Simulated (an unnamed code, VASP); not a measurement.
# RbCu: VASP beside the unnamed code

```
Rb Cu
1.0
     4.84020    0.00000    0.00000
    -2.42010    4.19173    0.00000
     0.00000    0.00000    4.40780
Rb Cu
1 1
Direct
  0.33333 0.66667 0.50000
  0.00000 0.00000 0.00000
```

Change from the starting cell: species swapped into the MoP type (P-6m2, No. 187).

Alike in both runs: functional PBE; k mesh 6 × 6 × 6; occupations gaussian, width 0.02 eV; no spin polarisation.

The unnamed code relaxed the structure, and its values are those at the end. VASP's run is a single point on that final structure, the one shown.

|  | VASP | unnamed code |
| --- | --- | --- |
| version | VASP 6.6.1 | unnamed code |
| potentials or method | VASP PAW PBE potentials, release 64 (Rb_sv, Cu) | scalar-relativistic, plane waves, PAW |
| plane-wave cutoff (eV) | 600 | 420 |
| valence electrons in the cell | 20 | 28 |

The unnamed code gave:

| Item | Value |
| --- | --- |
| gap on the k mesh at the Fermi level (eV) | 0.84 |
| least direct gap on the mesh (eV) | 1.12 |
| pressure (GPa) | 0.0 |

Problem. Which values does VASP return?

Solution. gap on the k mesh at the Fermi level (eV): 0.83; least direct gap on the mesh (eV): 1.13; pressure (GPa): 0.0.

With one functional, cell and mesh, what is left measures potentials, basis and numerics. VASP's potentials hold 20 valence electrons a cell and the unnamed code's 28, so a difference there can come from the potentials and not from the codes.

Time and hardware:

|  | VASP | unnamed code |
| --- | --- | --- |
| wall time | not given | 23 s |
| run on | 1 core | 1 thread |
| processor | Intel Xeon 8259CL | Arm Neoverse V1 |
| launch command | `mpirun -np 1 vasp_std > vasp.out` | `dft run input.yaml --threads 1 --pin off --max-ram 2560MiB --backend cpu --events-out ev --progress --plain --runs-dir out` |

Each time is that of a single run on a host shared with other jobs, which can slow it. The unnamed code's time covers its whole relaxation, of 4 steps. The unnamed code was a development build.
